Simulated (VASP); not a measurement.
Wanted: the native input for a VASP 6.6.1 run.

```
Task                   : single point
Functional             : PBEsol
Potentials or basis    : VASP PAW PBE potentials, release 64 (Cu, N)
Cutoff                 : 600 eV
k mesh                 : 7 × 7 × 7
Occupations            : fermi-dirac, width 0.05 eV
Spin                   : no spin polarisation
Dipole correction      : no
Further INCAR settings : ALGO = Normal; EDIFF = 1e-06; NBANDS = 27
```

The structure of Cu3N lies in POSCAR:

```
Cu3N
1.0
    3.8816660150      0.0000000000      0.0000000000
    0.0000000000      3.8816660150      0.0000000000
    0.0000000000      0.0000000000      3.8816660150
Cu N
3 1
Direct
    0.0000000000      0.0000000000      0.5000000000
    0.0000000000      0.5000000000      0.0000000000
    0.5000000000      0.0000000000      0.0000000000
    0.0000000000      0.0000000000      0.0000000000
```

This cell differs from its parent crystal: volume scaled by 1.06.

The input as run:

INCAR

```
SYSTEM = Cu3N
PREC = Accurate ; ENCUT = 600
EDIFF = 1E-6 ; ISMEAR = -1
SIGMA = 0.05 ; LREAL = .False.
LASPH = .True. ; NELM = 120
ALGO = Normal ; ISIF = 2
LWAVE = .False. ; LCHARG = .False.
GGA = PS ; NBANDS = 27
GGA_COMPAT = .False.
```

KPOINTS

```
Automatic mesh
0
Gamma
  7 7 7
  0 0 0
```

Potentials or basis: VASP PAW PBE potentials, release 64 (Cu, N).

Launch:

```bash
$ cat potpaw_PBE.64/Cu/POTCAR potpaw_PBE.64/N/POTCAR > POTCAR
$ mpirun -np 1 vasp_std > vasp.out
```

Results of the run:

```json
{
  "Pressure": "-9.3 GPa",
  "Band gap on the k mesh": "1.04 eV, indirect (least direct gap 1.43 eV)"
}
```

Caveat: the PAW data sets were made with another functional, which shifts forces and pressure a little.

Run time: 64 s on 1 thread of AMD EPYC 7R13, on a shared host, peak memory 0.16 GiB.
